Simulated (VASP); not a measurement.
# In3B2H3 (I4/mmm) in VASP: single point with PBE

Aim: the single point of In3B2H3 with PBE.

Program: VASP 6.6.1. These are calculated values, not measurements. Logs are shortened: lines on timing, memory, paths and dates and some standing lists are left out, and cuts for length are marked.

## Step 1: The cell of the first run

The structure is tetragonal, space group I4/mmm (No. 139). Conventional cell: a = 4.625 Å, b = 4.625 Å, c = 10.400 Å, α = 90.00°, β = 90.00°, γ = 90.00°. In (site symmetry 4mm) has 1 H at 1.86 Å and 4 B at 2.43 Å within 2.5 Å. In (site symmetry 4/mmm) has 4 H at 2.31 Å within 3.1 Å. Within 3.3 Å of B (site symmetry -4m2) lie 4 In at 2.43 Å and 2 H at 2.60 Å and 4 B at 3.27 Å. Within 3.1 Å of H (site symmetry mmm) lie 6 In at 2.31 to 2.97 Å and 2 H at 2.31 Å and 2 B at 2.60 Å. Within 2.5 Å of H (site symmetry 4/mmm) lie 2 In at 1.86 Å and 4 H at 2.31 Å.

The cell was generated, and may not be a known phase.

## Step 2: Single point, PBE

The input, INCAR:

```
PREC     = Accurate       # precision mode
ENCUT    = 500            # plane-wave cutoff, eV
EDIFF    = 1E-6           # SCF threshold, eV
ISMEAR   = 0              # smearing method
SIGMA    = 0.15           # smearing width, eV
LREAL    = False          # projectors in reciprocal space
LASPH    = True           # aspherical terms in the spheres
NELM     = 120            # most SCF steps
ALGO     = Normal         # electronic algorithm
ISIF     = 2              # what is computed and relaxed
LWAVE    = False          # write WAVECAR
LCHARG   = False          # write CHGCAR
GGA      = PE             # functional
NBANDS   = 34             # bands
GGA_COMPAT= False
```

The input, KPOINTS:

```
Automatic mesh
0
Gamma
  4 4 4
```

The input, POSCAR:

```
In3B2H3
1.0
   -2.3123336497      2.3123336497      5.1999568747
    2.3123336497     -2.3123336497      5.1999568747
    2.3123336497      2.3123336497     -5.1999568747
In B H
3 2 3
Direct
    0.8215384880      0.8215384880      0.0000000000
    0.1784615120      0.1784615120      0.0000000000
    0.5000000000      0.5000000000      0.0000000000
    0.7500000000      0.2500000000      0.5000000000
    0.2500000000      0.7500000000      0.5000000000
    0.5000000000      0.0000000000      0.5000000000
    0.0000000000      0.5000000000      0.5000000000
    0.0000000000      0.0000000000      0.0000000000
```

Potentials or basis: VASP PAW PBE potentials, release 64 (In_d, B, H).

Run with:

```bash
$ cat potpaw_PBE.64/In_d/POTCAR potpaw_PBE.64/B/POTCAR potpaw_PBE.64/H/POTCAR > POTCAR
$ mpirun -np 1 vasp_std > vasp.out
```

OUTCAR:

```text
PREC = Accurate
   ENCUT = 500
   EDIFF = 1E-6
   ISMEAR = 0
   LREAL = False
   LASPH = True
   NELM = 120
   ISIF = 2
   GGA = PE

 ion  position               nearest neighbor table
   1  0.822  0.822  0.000-   8 1.86   5 2.43   4 2.43   4 2.43   5 2.43   3 3.34   2 3.59   2 3.59
                             2 3.59   2 3.59   2 3.71   3 3.76   3 3.76   3 3.76   3 3.76
   2  0.178  0.178  0.000-   8 1.86   5 2.43   4 2.43   4 2.43   5 2.43   3 3.34   1 3.59   1 3.59
                             1 3.59   1 3.59   1 3.71   3 3.76   3 3.76   3 3.76   3 3.76
   3  0.500  0.500  0.000-   6 2.31   7 2.31   6 2.31   7 2.31   1 3.34   2 3.34   1 3.76   2 3.76
                             2 3.76   1 3.76   2 3.76   1 3.76   2 3.76   1 3.76
   4  0.750  0.250  0.500-   1 2.43   2 2.43   1 2.43   2 2.43
   5  0.250  0.750  0.500-   1 2.43   2 2.43   1 2.43   2 2.43
   6  0.500  0.000  0.500-   3 2.31   3 2.31
   7  0.000  0.500  0.500-   3 2.31   3 2.31
   8  0.000  0.000  0.000-   1 1.86   2 1.86

  LATTYP: Found a body centered tetragonal cell.
 ALAT       =     4.6246672994
 C/A-ratio  =     2.2487917673

  Lattice vectors:

 A1 = (  -2.3123336497,   2.3123336497,   5.1999568747)
 A2 = (   2.3123336497,  -2.3123336497,   5.1999568747)
 A3 = (   2.3123336497,   2.3123336497,  -5.1999568747)

Analysis of symmetry for initial positions (statically):
=====================================================================
 Subroutine PRICEL returns:
 Original cell was already a primitive cell.

 Routine SETGRP: Setting up the symmetry group for a
 body centered tetragonal supercell.

 Subroutine GETGRP returns: Found 16 space group operations
 (whereof 16 operations were pure point group operations)
 out of a pool of 16 trial point group operations.

The static configuration has the point symmetry D_4h.

Analysis of symmetry for dynamics (positions and initial velocities):
=====================================================================
 Subroutine PRICEL returns:
 Original cell was already a primitive cell.

 Routine SETGRP: Setting up the symmetry group for a
 body centered tetragonal supercell.

 Subroutine GETGRP returns: Found 16 space group operations
 (whereof 16 operations were pure point group operations)
 out of a pool of 16 trial point group operations.

The dynamic configuration has the point symmetry D_4h.

 Subroutine INISYM returns: Found 16 space group operations
 (whereof 16 operations are pure point group operations),
 and found     1 'primitive' translations

----------------------------------------------------------------------------------------

                                     Primitive cell

  volume of cell :     111.2143

  direct lattice vectors                    reciprocal lattice vectors
    -2.312333650  2.312333650  5.199956875     0.000000000  0.216231771  0.096154644
     2.312333650 -2.312333650  5.199956875     0.216231771  0.000000000  0.096154644
     2.312333650  2.312333650 -5.199956875     0.216231771  0.216231771  0.000000000

  length of vectors
     6.142745747  6.142745747  6.142745747     0.236647194  0.236647194  0.305797903

  position of ions in fractional coordinates (direct lattice)
     0.821538488  0.821538488  0.000000000
     0.178461512  0.178461512  0.000000000
     0.500000000  0.500000000  0.000000000
     0.750000000  0.250000000  0.500000000
     0.250000000  0.750000000  0.500000000
     0.500000000  0.000000000  0.500000000
     0.000000000  0.500000000  0.500000000
     0.000000000  0.000000000  0.000000000

  ion indices of the primitive-cell ions
   primitive index   ion index
                 1           1
                 2           2
                 3           3
                 4           4
                 5           5
                 6           6
                 7           7
                 8           8

----------------------------------------------------------------------------------------

 KPOINTS: Automatic mesh

Automatic generation of k-mesh.
 Grid dimensions read from file:
 generate k-points for:    4    4    4

 Generating k-lattice:

  Cartesian coordinates                     Fractional coordinates (reciprocal lattice)
     0.000000000  0.054057943  0.024038661     0.250000000  0.000000000  0.000000000
     0.054057943  0.000000000  0.024038661     0.000000000  0.250000000  0.000000000
     0.054057943  0.054057943  0.000000000     0.000000000  0.000000000  0.250000000

  Length of vectors
     0.059161798  0.059161798  0.076449476

  Shift w.r.t. Gamma in fractional coordinates (k-lattice)
     0.000000000  0.000000000  0.000000000

 Subroutine IBZKPT returns following result:
 ===========================================

 Found     13 irreducible k-points:

 Following reciprocal coordinates:
            Coordinates               Weight
  0.000000  0.000000  0.000000      1.000000
  0.250000  0.000000  0.000000      8.000000
  0.500000  0.000000  0.000000      4.000000
  0.250000  0.250000  0.000000      8.000000
  0.500000  0.250000 -0.000000     16.000000
 -0.250000  0.250000  0.000000      4.000000
  0.500000  0.500000  0.000000      2.000000
  0.250000  0.250000  0.250000      2.000000
 -0.250000  0.250000  0.250000      4.000000
  0.500000  0.500000  0.250000      4.000000
 -0.250000  0.500000  0.250000      8.000000
 -0.250000 -0.250000  0.250000      2.000000
  0.500000  0.500000  0.500000      1.000000
   k-points           NKPTS =     13   k-points in BZ     NKDIM =     13   number of bands    NBANDS=     34
   number of dos      NEDOS =    301   number of ions     NIONS =      8
   total plane-waves  NPLWV = 110592
   dimension x,y,z NGX =    48 NGY =   48 NGZ =   48
   dimension x,y,z NGXF=    96 NGYF=   96 NGZF=   96
   ions per type =               3   2   3
   NGX,Y,Z   is equivalent  to a cutoff of  12.99, 12.99, 12.99 a.u.
   NGXF,Y,Z  is equivalent  to a cutoff of  25.98, 25.98, 25.98 a.u.
 SYSTEM =  unknown system
   PREC   = accura    normal or accurate (medium, high low for compatibility)
   ISTART =      0    job   : 0-new  1-cont  2-samecut
   ICHARG =      2    charge: 1-file 2-atom 10-const
   ISPIN  =      1    spin polarized calculation?
   LNONCOLLINEAR =      F non collinear calculations
   LSORBIT =      F    spin-orbit coupling
   LASPH  =      T    aspherical Exc in radial PAW
   ENCUT  =  500.0 eV  36.75 Ry    6.06 a.u.  11.20 11.20 11.20*2*pi/ulx,y,z
   NELM   =    120;   NELMIN=  2; NELMDL= -5     # of ELM steps
   EDIFF  = 0.1E-05   stopping-criterion for ELM
   LREAL  =      F    real-space projection
   EDIFFG = 0.1E-04   stopping-criterion for IOM
   NSW    =      0    number of steps for IOM
   IBRION =     -1    ionic relax: 0-MD 1-quasi-New 2-CG
   NFREE  =      0    steps in history (QN), initial steepest desc. (CG)
   ISIF   =      2    stress and relaxation
   ISYM   =      2    0-nonsym 1-usesym 2-fastsym
   POTIM  = 0.5000    time-step for ionic-motion
   TEBEG  =    0.0;   TEEND  =   0.0 temperature during run
   PSTRESS=    0.0 pullay stress
   NELECT =      48.0000    total number of electrons
   NUPDOWN=      -1.0000    fix difference up-down
   EMIN   =  10.00;   EMAX   =-10.00  energy-range for DOS
   EFERMI =   0.00;   METHOD = LEGACY
   ISMEAR =     0;   SIGMA  =   0.15  broadening in eV -4-tet -1-fermi 0-gaus
   EFERMI_NEDOS =   21; number of points for ismear=-14 and -15
   IALGO  =     38    algorithm
   IMIX   =      4    mixing-type and parameters
     AMIX     =   0.40;   BMIX     =  1.00
     AMIX_MAG =   1.60;   BMIX_MAG =  1.00
  volume/ion in A,a.u.               =      13.90        93.81
  Fermi-wavevector in a.u.,A,eV,Ry     =   1.237186  2.337943 20.825475  1.530629
  Thomas-Fermi vector in A             =   2.371764
   LORBIT       =      0    0 simple, 1 ext, 2 COOP (PROOUT), +10 PAW based schemes
   GGA     = PE    functional components
   LHFCALC =     F    Hartree Fock is set to
   AEXX    =    0.0000 exact exchange contribution
   IVDW    =     0    specifies the selected vdW correction
   LEPSILON=     F    determine dielectric tensor
   LRPA    =     F    only Hartree local field effects (RPA)
 non-spin polarized calculation
 Gauss-broadening in eV      SIGMA  =   0.15
  energy-cutoff  :      500.00
  volume of cell :      111.21
 maximum number of plane-waves:      2855
 NGX is ok and might be reduce to    48

 number of electron      47.9999999 magnetization

 Free energy of the ion-electron system (eV)
  ---------------------------------------------------
  ext. energy  EPLUGINS =         0.00000000
  ---------------------------------------------------
  free energy    TOTEN  =       -23.20390734 eV

  energy without entropy =      -23.15669556  energy(sigma->0) =      -23.18030145

 E-fermi :   5.6530     XC(G=0): -10.1875

 val. band max:        5.6379608490   @ k =  -0.2500  -0.2500   0.2500
 cond. band min:       5.6791093165   @ k =   0.2500   0.2500   0.0000
 fundamental gap:      0.0411484675
 Fermi energy:         5.6529999599

 k-point     1 :       0.0000    0.0000    0.0000
  band No.  band energies     occupation
      1      -8.8670      2.00000
      2      -8.8462      2.00000
      3      -8.6674      2.00000
      4      -8.6582      2.00000
      5      -8.6559      2.00000
      6      -8.6473      2.00000
[... 26 lines left out ...]
     33      13.7524      0.00000
     34      14.2482      0.00000

 k-point     2 :       0.2500    0.0000    0.0000
  band No.  band energies     occupation
      1      -8.8420      2.00000
      2      -8.8294      2.00000
      3      -8.7213      2.00000
      4      -8.6893      2.00000
      5      -8.6857      2.00000
      6      -8.6551      2.00000
[... 26 lines left out ...]
     33      12.4016      0.00000
     34      12.7853      0.00000

 k-point     3 :       0.5000    0.0000    0.0000
  band No.  band energies     occupation
      1      -8.8398      2.00000
      2      -8.7856      2.00000
      3      -8.7306      2.00000
      4      -8.7272      2.00000
      5      -8.7213      2.00000
      6      -8.6617      2.00000
[... 26 lines left out ...]
     33      11.7916      0.00000
     34      12.9202      0.00000

 k-point     4 :       0.2500    0.2500    0.0000
  band No.  band energies     occupation
      1      -8.8311      2.00000
      2      -8.7915      2.00000
      3      -8.7499      2.00000
      4      -8.7119      2.00000
      5      -8.6796      2.00000
      6      -8.6484      2.00000
[... 26 lines left out ...]
     33      12.3694      0.00000
     34      13.5232      0.00000

 k-point     5 :       0.5000    0.2500   -0.0000
  band No.  band energies     occupation
      1      -8.8488      2.00000
      2      -8.7389      2.00000
      3      -8.7162      2.00000
      4      -8.7013      2.00000
      5      -8.6817      2.00000
      6      -8.6629      2.00000
[... 214 lines left out ...]
 k-point    11 :      -0.2500    0.5000    0.2500
  band No.  band energies     occupation
      1      -8.8841      2.00000
      2      -8.8353      2.00000
      3      -8.7268      2.00000
      4      -8.7062      2.00000
      5      -8.6783      2.00000
      6      -8.6693      2.00000
[... 26 lines left out ...]
     33      11.7710      0.00000
     34      12.6843      0.00000

 k-point    12 :      -0.2500   -0.2500    0.2500
  band No.  band energies     occupation
      1      -8.8805      2.00000
      2      -8.8483      2.00000
      3      -8.7444      2.00000
      4      -8.6545      2.00000
      5      -8.6514      2.00000
      6      -8.6514      2.00000
[... 26 lines left out ...]
     33      12.2577      0.00000
     34      13.1155      0.00000

 k-point    13 :       0.5000    0.5000    0.5000
  band No.  band energies     occupation
      1      -8.9157      2.00000
      2      -8.8924      2.00000
      3      -8.6511      2.00000
      4      -8.6497      2.00000
      5      -8.6497      2.00000
      6      -8.6444      2.00000
[... 26 lines left out ...]
     33      11.3576      0.00000
     34      11.5657      0.00000

------------------------ aborting loop because EDIFF is reached ----------------------------------------

  FORCE on cell =-STRESS in cart. coord.  units (eV):
  Direction    XX          YY          ZZ          XY          YZ          ZX
  --------------------------------------------------------------------------------------
  -------------------------------------------------------------------------------------
  Total        0.0974988      0.0974988      0.0443746      0.0000000      0.0000000      0.0000000
  in kB        1.4045891      1.4045891      0.6392698      0.0000000      0.0000000      0.0000000
  external PRESSURE =       1.1494827 kB  Pullay stress =       0.0000000 kB

 VOLUME and BASIS-vectors are now :
 -----------------------------------------------------------------------------
  energy-cutoff  :      500.00
  volume of cell :      111.21
      direct lattice vectors                 reciprocal lattice vectors
    -2.312333650  2.312333650  5.199956875     0.000000000  0.216231771  0.096154644
     2.312333650 -2.312333650  5.199956875     0.216231771  0.000000000  0.096154644
     2.312333650  2.312333650 -5.199956875     0.216231771  0.216231771  0.000000000

 POSITION                                       TOTAL-FORCE (eV/Angst)
 -----------------------------------------------------------------------------------
      0.00000      0.00000      8.54393        -0.000000     -0.000000      0.007898
      0.00000      0.00000      1.85598        -0.000000     -0.000000     -0.007898
      0.00000      0.00000      5.19996         0.000000      0.000000     -0.000000
      0.00000      2.31233      2.59998         0.000000      0.000000     -0.000000
      2.31233      0.00000      2.59998         0.000000      0.000000     -0.000000
      0.00000      2.31233      0.00000         0.000000      0.000000     -0.000000
      2.31233      0.00000      0.00000         0.000000      0.000000     -0.000000
      0.00000      0.00000      0.00000         0.000000      0.000000     -0.000000
 -----------------------------------------------------------------------------------
    total drift:                                0.000000     -0.000000      0.000000

  FREE ENERGIE OF THE ION-ELECTRON SYSTEM (eV)
  ---------------------------------------------------
  free  energy   TOTEN  =       -23.2039073418 eV

  energy  without entropy=      -23.1566955608  energy(sigma->0) =      -23.18030145
```

Wall time 2.7 min (1 thread of Intel Xeon 8259CL, shared host); peak memory 0.33 GiB.

Results:

```yaml
Free_energy: -23.2039 eV
Pressure: 0.1 GPa
Largest_force: 0.008 eV/Å
Band_gap_on_the_k_mesh: zero (bands 24 and 25 overlap by 1.90 eV)
```

Forces in eV/Å, atoms in the order of the input:
```
In   0.000  0.000  0.008
In   0.000  0.000 -0.008
In   0.000  0.000  0.000
B    0.000  0.000  0.000
B    0.000  0.000  0.000
H    0.000  0.000  0.000
H    0.000  0.000  0.000
H    0.000  0.000  0.000
```

Caveat: the k points lie up to 0.37 Å⁻¹ apart, too coarse for converged energies and pressures of a metal; spin-orbit coupling is left out, which moves the levels of the heavy elements.

The gap in the log of VASP goes by the Fermi energy; the results here count the filled bands.